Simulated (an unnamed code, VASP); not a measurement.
## C3N: VASP beside the unnamed code

```xyz
8
Lattice="-1.2254 -2.1225 0.0000 -4.0542 2.3407 0.1635 0.1438 -0.0830 -4.1250" Properties=species:S:1:pos:R:3 pbc="T T T"
C    -2.6706    1.5419   -2.1364
C    -1.2074   -0.7179   -2.3780
C    -1.1006   -0.7796   -3.9420
C    -4.0353    0.9148   -0.0195
C    -1.2398    0.7158   -1.8250
C    -3.9284    0.8531   -1.5835
N    -2.8127    1.6239   -3.5608
N    -1.0977    0.6338   -0.4007
```

Alike in both runs: functional PBE; dispersion D3(BJ); k mesh 8 × 4 × 4; occupations gaussian, width 0.02 eV; no spin polarisation.

The unnamed code relaxed the structure, and its values are those at the end. VASP's run is a single point on that final structure, the one shown.

|  | VASP | unnamed code |
| --- | --- | --- |
| version | VASP 6.6.1 | unnamed code |
| potentials or method | VASP PAW PBE potentials, release 64 (C, N), cutoff 520 eV | scalar-relativistic, plane waves, PAW |
| valence electrons in the cell | 34 | 34 |

|  | VASP | unnamed code | unnamed code less VASP |
| --- | --- | --- | --- |
| gap on the k mesh at the Fermi level (eV) | 1.84 | 1.85 | +0.012 |
| least direct gap on the mesh (eV) | 2.87 | 2.88 | +0.001 |
| pressure (GPa) | 0.6 | 0.0 | -0.67 |
| rms of the force components (eV/Å) | 0.023 | 0.004 | -0.0190 |

The unnamed code's warnings: dispersion switch in reach.

Time and hardware:

- unnamed code: 33 s of wall time on 1 thread of an Intel Xeon 6975P-C (Granite Rapids), started by `dft run input.yaml --threads 1 --pin off --max-ram 2560MiB --backend cpu --events-out ev --progress --plain --runs-dir out`.

Each run was timed once on a shared host, so it is rough. The unnamed code's time covers its whole relaxation, of 13 steps. The unnamed code was a development build.
